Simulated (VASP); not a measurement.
# SrVO3 (Pm-3m) in VASP: single point with PBE

Aim: the single point of SrVO3 with PBE.

All numbers are computed with VASP 6.6.1; they aren't measurements. Logs are shortened: lines on timing, memory, paths and dates and some standing lists are left out, and cuts for length are marked.

## Step 1: The cell of the first run

The structure is cubic, space group Pm-3m (No. 221). The conventional cell has a = 3.841 Å, b = 3.841 Å, c = 3.841 Å, α = 90.00°, β = 90.00°, γ = 90.00°. Sr (site symmetry m-3m) has 12 O at 2.72 Å and 8 V at 3.33 Å within 3.6 Å. Within 2.5 Å of V (site symmetry m-3m) lie 6 O at 1.92 Å. O (site symmetry 4/mmm) has 2 V at 1.92 Å within 2.5 Å.

## Step 2: Single point, PBE, collinear spin, ferromagnetic start

INCAR

```
ALGO = Normal ; EDIFF = 1E-6
ENCUT = 600 ; GGA = PE
GGA_COMPAT = F ; ISIF = 2
ISMEAR = -1 ; ISPIN = 2
LASPH = T ; LCHARG = F
LMAXMIX = 4 ; LORBIT = 11
LREAL = F ; LWAVE = F
MAGMOM = 0 2 0 0 0 ; NBANDS = 32
NELM = 200 ; PREC = Accurate
SIGMA = 0.05
```

KPOINTS

```
k-points
0
Gamma
  7 7 7
```

POSCAR

```
SrVO3
1.0
    3.8409000000      0.0000000000      0.0000000000
    0.0000000000      3.8409000000      0.0000000000
    0.0000000000      0.0000000000      3.8409000000
Sr V O
1 1 3
Direct
    0.5000000000      0.5000000000      0.5000000000
    0.0000000000      0.0000000000      0.0000000000
    0.5000000000      0.0000000000      0.0000000000
    0.0000000000      0.5000000000      0.0000000000
    0.0000000000      0.0000000000      0.5000000000
```

Potentials or basis: VASP PAW PBE potentials, release 64 (Sr_sv, V_sv, O).

Started as:

```bash
cat potpaw_PBE.64/Sr_sv/POTCAR potpaw_PBE.64/V_sv/POTCAR potpaw_PBE.64/O/POTCAR > POTCAR
mpirun -np 1 vasp_std > vasp.out
```

OUTCAR:

```text
EDIFF = 1E-6
   ENCUT = 600
   GGA = PE
   ISIF = 2
   ISMEAR = -1
   ISPIN = 2
   LASPH = T
   LORBIT = 11
   LREAL = F
   NELM = 200
   PREC = Accurate

 ion  position               nearest neighbor table
   1  0.500  0.500  0.500-   3 2.72   4 2.72   5 2.72   3 2.72   4 2.72   3 2.72   5 2.72   3 2.72
                             4 2.72   5 2.72   4 2.72   5 2.72   2 3.33   2 3.33   2 3.33   2 3.33
   2  0.000  0.000  0.000-   3 1.92   4 1.92   5 1.92   5 1.92   4 1.92   3 1.92   1 3.33   1 3.33
                             1 3.33   1 3.33   1 3.33   1 3.33   1 3.33   1 3.33
   3  0.500  0.000  0.000-   2 1.92   2 1.92   1 2.72   1 2.72   1 2.72   1 2.72
   4  0.000  0.500  0.000-   2 1.92   2 1.92   1 2.72   1 2.72   1 2.72   1 2.72
   5  0.000  0.000  0.500-   2 1.92   2 1.92   1 2.72   1 2.72   1 2.72   1 2.72

  LATTYP: Found a simple cubic cell.
 ALAT       =     3.8409000000

  Lattice vectors:

 A1 = (   3.8409000000,   0.0000000000,   0.0000000000)
 A2 = (   0.0000000000,   3.8409000000,   0.0000000000)
 A3 = (   0.0000000000,   0.0000000000,   3.8409000000)

Analysis of symmetry for initial positions (statically):
=====================================================================
 Subroutine PRICEL returns:
 Original cell was already a primitive cell.

 Routine SETGRP: Setting up the symmetry group for a
 simple cubic supercell.

 Subroutine GETGRP returns: Found 48 space group operations
 (whereof 48 operations were pure point group operations)
 out of a pool of 48 trial point group operations.

The static configuration has the point symmetry O_h .

Analysis of symmetry for dynamics (positions and initial velocities):
=====================================================================
 Subroutine PRICEL returns:
 Original cell was already a primitive cell.

 Routine SETGRP: Setting up the symmetry group for a
 simple cubic supercell.

 Subroutine GETGRP returns: Found 48 space group operations
 (whereof 48 operations were pure point group operations)
 out of a pool of 48 trial point group operations.

The dynamic configuration has the point symmetry O_h .

Analysis of structural, dynamic, and magnetic symmetry:
=====================================================================
 Subroutine PRICEL returns:
 Original cell was already a primitive cell.

 Routine SETGRP: Setting up the symmetry group for a
 simple cubic supercell.

 Subroutine GETGRP returns: Found 48 space group operations
 (whereof 48 operations were pure point group operations)
[... 134 lines left out ...]
 spin polarized calculation
  energy-cutoff  :      600.00
  volume of cell :       56.66
 maximum number of plane-waves:      1907
 NGX is ok and might be reduce to    32

 number of electron      40.9999997 magnetization       0.0181824

 number of electron      40.9999997 magnetization      -0.0030257

 Free energy of the ion-electron system (eV)
  ---------------------------------------------------
  ext. energy  EPLUGINS =         0.00000000
  ---------------------------------------------------
  free energy    TOTEN  =       -39.29985109 eV

  energy without entropy =      -39.28808158  energy(sigma->0) =      -39.29396634

 E-fermi :   6.2169     XC(G=0): -11.5750

 val. band max:        6.1889151790   @ k =   0.4286   0.1429   0.1429
 cond. band min:       6.5964840901   @ k =   0.2857   0.2857   0.0000
 fundamental gap:      0.4075689110
 Fermi energy:         6.2168583378

 spin component 1

 k-point     1 :       0.0000    0.0000    0.0000
  band No.  band energies     occupation
      1     -59.5525      1.00000
      2     -33.3879      1.00000
      3     -33.3879      1.00000
      4     -33.3879      1.00000
      5     -28.2590      1.00000
      6     -13.4717      1.00000
[... 689 lines left out ...]
     31      15.3163      0.00000
     32      19.0796      0.00000
 Fermi energy:         6.2168583378

 spin component 2

 k-point     1 :       0.0000    0.0000    0.0000
  band No.  band energies     occupation
      1     -59.5558      1.00000
      2     -33.3911      1.00000
      3     -33.3911      1.00000
      4     -33.3911      1.00000
      5     -28.2590      1.00000
      6     -13.4716      1.00000
[... 689 lines left out ...]
     31      15.3162      0.00000
     32      19.0796      0.00000

------------------------ aborting loop because EDIFF is reached ----------------------------------------

  FORCE on cell =-STRESS in cart. coord.  units (eV):
  Direction    XX          YY          ZZ          XY          YZ          ZX
  --------------------------------------------------------------------------------------
  -------------------------------------------------------------------------------------
  Total        1.0640762      1.0640762      1.0640762      0.0000000      0.0000000     -0.0000000
  in kB       30.0873751     30.0873751     30.0873751      0.0000000      0.0000000     -0.0000000
  external PRESSURE =      30.0873751 kB  Pullay stress =       0.0000000 kB

 VOLUME and BASIS-vectors are now :
 -----------------------------------------------------------------------------
  energy-cutoff  :      600.00
  volume of cell :       56.66
      direct lattice vectors                 reciprocal lattice vectors
     3.840900000  0.000000000  0.000000000     0.260355646  0.000000000  0.000000000
     0.000000000  3.840900000  0.000000000     0.000000000  0.260355646  0.000000000
     0.000000000  0.000000000  3.840900000     0.000000000  0.000000000  0.260355646

 POSITION                                       TOTAL-FORCE (eV/Angst)
 -----------------------------------------------------------------------------------
      1.92045      1.92045      1.92045         0.000000      0.000000      0.000000
      0.00000      0.00000      0.00000         0.000000      0.000000      0.000000
      1.92045      0.00000      0.00000         0.000000      0.000000      0.000000
      0.00000      1.92045      0.00000         0.000000      0.000000      0.000000
      0.00000      0.00000      1.92045         0.000000      0.000000      0.000000
 -----------------------------------------------------------------------------------
    total drift:                                0.000000      0.000000     -0.000000

  FREE ENERGIE OF THE ION-ELECTRON SYSTEM (eV)
  ---------------------------------------------------
  free  energy   TOTEN  =       -39.2998510870 eV

  energy  without entropy=      -39.2880815847  energy(sigma->0) =      -39.29396634

 total charge

# of ion       s       p       d       tot
------------------------------------------
    1        2.000   5.803   0.219   8.021
    2        2.285   6.349   2.957  11.591
    3        1.561   3.484   0.000   5.045
    4        1.561   3.484   0.000   5.045
    5        1.561   3.484   0.000   5.045
--------------------------------------------------
tot          8.968  22.604   3.176  34.748

 magnetization (x)

# of ion       s       p       d       tot
------------------------------------------
    1        0.000   0.000  -0.000   0.000
    2       -0.000  -0.000  -0.002  -0.002
    3        0.000   0.000   0.000   0.000
    4        0.000   0.000   0.000   0.000
    5        0.000   0.000   0.000   0.000
--------------------------------------------------
tot         -0.000   0.000  -0.002  -0.002
```

OSZICAR:

```text
N       E                     dE             d eps       ncg     rms          rms(c)
DAV:   1     0.405592002055E+03    0.40559E+03   -0.22861E+04  2560   0.147E+03
DAV:   2    -0.230291123336E+02   -0.42862E+03   -0.40900E+03  2968   0.412E+02
DAV:   3    -0.485297790982E+02   -0.25501E+02   -0.25223E+02  3320   0.105E+02
DAV:   4    -0.493518876302E+02   -0.82211E+00   -0.82042E+00  3568   0.131E+01
DAV:   5    -0.493697065911E+02   -0.17819E-01   -0.17818E-01  3280   0.166E+00    0.393E+01
DAV:   6    -0.407200857524E+02    0.86496E+01   -0.44429E+01  2808   0.589E+01    0.177E+01
DAV:   7    -0.399630613392E+02    0.75702E+00   -0.18840E+01  2704   0.385E+01    0.178E+01
DAV:   8    -0.393240053019E+02    0.63906E+00   -0.16131E+00  2936   0.109E+01    0.678E+00
DAV:   9    -0.393520352860E+02   -0.28030E-01   -0.47455E-01  3056   0.545E+00    0.270E+00
DAV:  10    -0.393008198376E+02    0.51215E-01   -0.14582E-01  2888   0.351E+00    0.596E-01
DAV:  11    -0.392997883928E+02    0.10314E-02   -0.87043E-03  3152   0.656E-01    0.296E-01
DAV:  12    -0.392998529052E+02   -0.64512E-04   -0.29103E-03  3064   0.334E-01    0.995E-02
DAV:  13    -0.392999951633E+02   -0.14226E-03   -0.75399E-04  3192   0.182E-01    0.136E-01
DAV:  14    -0.392999139059E+02    0.81257E-04   -0.11054E-04  2912   0.932E-02    0.816E-02
DAV:  15    -0.392998745817E+02    0.39324E-04   -0.30156E-05  3272   0.437E-02    0.556E-02
DAV:  16    -0.392998502190E+02    0.24363E-04   -0.10479E-04  3016   0.834E-02    0.828E-03
DAV:  17    -0.392998510870E+02   -0.86804E-06   -0.64119E-06  2816   0.171E-02
   1 F= -.39299851E+02 E0= -.39293966E+02  d E =-.117695E-01  mag=    -0.0030
```

Wall time 2.2 min (1 thread of Intel Xeon 8481C, shared host); peak memory 0.24 GiB.

Results:

| Item | Value |
| --- | --- |
| Free energy | -39.2999 eV |
| Pressure | 3.0 GPa |
| Net moment | 0.00 μB per cell |
| Valence electrons inside the program's atomic spheres | Sr 8.02; V 11.59; O 5.04 |

Caveat: the cell stands under pressure; the moments typed at the start vanished in this run; semilocal functionals often make such compounds metallic where correlation or magnetic order opens a gap, which also shifts bond lengths.
